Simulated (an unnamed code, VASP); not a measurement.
# Two plane-wave programs on Ag

Contents of INCAR:

```
PREC     = Accurate       # precision mode
ENCUT    = 520            # plane-wave cutoff, eV
EDIFF    = 1E-6           # SCF threshold, eV
ISMEAR   = -1             # smearing method
SIGMA    = 0.05           # smearing width, eV
LREAL    = False          # projectors in reciprocal space
LASPH    = True           # aspherical terms in the spheres
NELM     = 60             # most SCF steps
ALGO     = Normal         # electronic algorithm
ISIF     = 2              # what is computed and relaxed
LWAVE    = False          # write WAVECAR
LCHARG   = False          # write CHGCAR
GGA      = PS             # functional
NBANDS   = 36             # bands
```

KPOINTS

```
Automatic mesh
0
Gamma
  14 10 1
```

File POSCAR:

```
Ag
1.0
    2.8669039270      0.0000000000      0.0000000000
    0.0000000000      4.0544144156      0.0000000000
    0.0000000000      0.0000000000     21.7338000000
Ag
5
Direct
    0.0000000000      0.0000000000      0.3715776552
    0.5000000000      0.5000000000      0.4323168633
    0.0000000000      0.0000000000      0.4999999999
    0.5000000000      0.5000000000      0.5676831369
    0.0000000000      0.0000000000      0.6284223446
```

Input for the unnamed code:

```yaml
crystal:
  lattice:
    - [2.866903927, 0.0, 0.0]
    - [0.0, 4.0544144156, 0.0]
    - [0.0, 0.0, 21.7338]
  atoms:
    - { symbol: Ag, position: [0.0, 0.0, 0.3715776552] }
    - { symbol: Ag, position: [0.5, 0.5, 0.4323168633] }
    - { symbol: Ag, position: [0.0, 0.0, 0.4999999999] }
    - { symbol: Ag, position: [0.5, 0.5, 0.5676831369] }
    - { symbol: Ag, position: [0.0, 0.0, 0.6284223446] }
kpoints:
  mp_grid: { grid: [14, 10, 1] }
scf:
  occupations: { method: fermi_dirac, width: 0.05 }
hamiltonian:
  xc: pbesol
  pseudopotentials: { kind: paw }
output:
  forces: true
  stress: true
  eigenvalues: true
  core_levels:
    shells: { Ag: ["3d"] }
    counted_from: fermi_level
    add_spin: false
```

Alike in both runs: task single point; functional PBEsol; k mesh 14 × 10 × 1; occupations fermi-dirac, width 0.05 eV; no spin polarisation.

```csv
,VASP,unnamed code
version,VASP 6.6.1,unnamed code
potentials or method,"VASP PAW PBE potentials, release 64 (Ag)","PAW with the unnamed code's default frozen-core files, scalar-relativistic"
plane-wave cutoff (eV),520,420
valence electrons in the cell,55,95
```

|  | VASP | unnamed code | unnamed code less VASP |
| --- | --- | --- | --- |
| rms of the force components (eV/Å) | 0.004 | 0.001 | -0.0029 |

VASP's potentials were made for PBE, not for PBEsol. Atom by atom the forces differ by 0.004 eV/Å (rms over components). VASP's potentials hold 55 valence electrons a cell and the unnamed code's 95, so a difference there can come from the potentials and not from the codes.

How long it took:

|  | unnamed code | VASP |
| --- | --- | --- |
| wall time | 98 s | not given |
| run on | 2 threads | 1 core |
| processor | Arm Neoverse V2 | virtual AMD Turin |
| launch command | `dft run input.yaml --threads 2 --pin off --max-ram 4096MiB --backend cpu --events-out ev --progress --plain --runs-dir out` | `mpirun -np 1 vasp_std > vasp.out` |

Each time is that of a single run on a host shared with other jobs, which can slow it. A time includes anything else that the run computed. The unnamed code was a development build.
